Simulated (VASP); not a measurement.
Here is a VASP 6.6.1 calculation.

Contents of INCAR:

```
PREC = Accurate ; ENCUT = 600
EDIFF = 1E-6 ; ISMEAR = 0
SIGMA = 0.01 ; LREAL = F
LASPH = T ; NELM = 120
ALGO = Normal ; ISIF = 2
LWAVE = F ; LCHARG = F
GGA = CA ; NBANDS = 20
GGA_COMPAT = F
```

The input KPOINTS:

```
regular mesh
0
Gamma
  8 8 8
```

File POSCAR:

```
Al2O3
1.0
    1.5008430000      0.8665120000      5.7667140000
   -1.5008430000      0.8665120000      5.7667140000
    0.0000000000     -1.7330250000      5.7667140000
Al O
2 3
Direct
    0.8070610000      0.8070610000      0.8070610000
    0.3067400000      0.3067400000      0.3067400000
    0.9718270000      0.9718270000      0.9718270000
    0.4178760000      0.4178760000      0.4178760000
    0.1934950000      0.1934950000      0.1934950000
```

Potentials or basis: VASP PAW LDA potentials, release 64 (Al, O).

The run is started by

```bash
$ cat potpaw_LDA.64/Al/POTCAR potpaw_LDA.64/O/POTCAR > POTCAR
$ mpirun -np 1 vasp_std > vasp.out
```

Question: What does it give for the largest force?

Answer: 0.020 eV/Å.

Question: Estimate the band gap on the k mesh.

Answer: 4.22 eV.

Forces on the atoms (eV/Å):
```
Al   0.000  0.000 -0.020
Al   0.000  0.000  0.002
O    0.000  0.000 -0.002
O    0.000  0.000  0.015
O    0.000  0.000  0.005
```

Caveat: the cell stands under tension. A k mesh can miss the band edges.

The LDA single point behind this (5 atoms in its input) took 4.8 min (wall time) on one MPI rank of Intel Xeon 8481C. The host was shared with other jobs.
